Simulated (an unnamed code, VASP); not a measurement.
## Two plane-wave programs on MgSe

```
Mg Se
1.0
    -0.03131    2.93381    2.93381
     2.93381   -0.03131    2.93381
     2.93381    2.93381   -0.03131
Mg Se
1 1
Cartesian
  -0.0061 -0.0061 -0.0061
  1.4651 1.4651 1.4651
```

Change from the starting cell: strained cell.

Alike in both runs: functional LDA; k mesh 6 × 6 × 6; occupations gaussian, width 0.02 eV; no spin polarisation.

The unnamed code relaxed the structure, and its values are those at the end. VASP's run is a single point on that final structure, the one shown.

```csv
,VASP,unnamed code
version,VASP 6.6.1,unnamed code
potentials or method,"VASP PAW LDA potentials, release 64 (Mg, Se), cutoff 600 eV","scalar-relativistic, plane waves, PAW"
valence electrons in the cell,8,26
```

```csv
,VASP,unnamed code,unnamed code less VASP
gap on the k mesh at the Fermi level (eV),2.44,2.42,-0.017
least direct gap on the mesh (eV),2.44,2.42,-0.017
pressure (GPa),-0.8,-0.7,+0.15
```

The unnamed code warns that its potentials were made for another functional, while VASP's fit it. LDA's correlation is that of Perdew and Zunger in VASP and of Perdew and Wang (1992) in the unnamed code. VASP's potentials hold 8 valence electrons a cell and the unnamed code's 26, so a difference there can come from the potentials and not from the codes. The unnamed code's warnings: stress scf threshold loose.

How long it took:

- unnamed code: 1.8 s of wall time on 4 threads of an Intel Xeon Platinum 8559C (Emerald Rapids), started by `dft run input.yaml --threads 4 --pin off --max-ram 10240MiB --backend cpu --events-out ev --progress --plain --runs-dir out`.

Each run was timed once on a shared host, so it is rough. The unnamed code's time covers its whole relaxation, of 3 steps. The unnamed code was a development build.
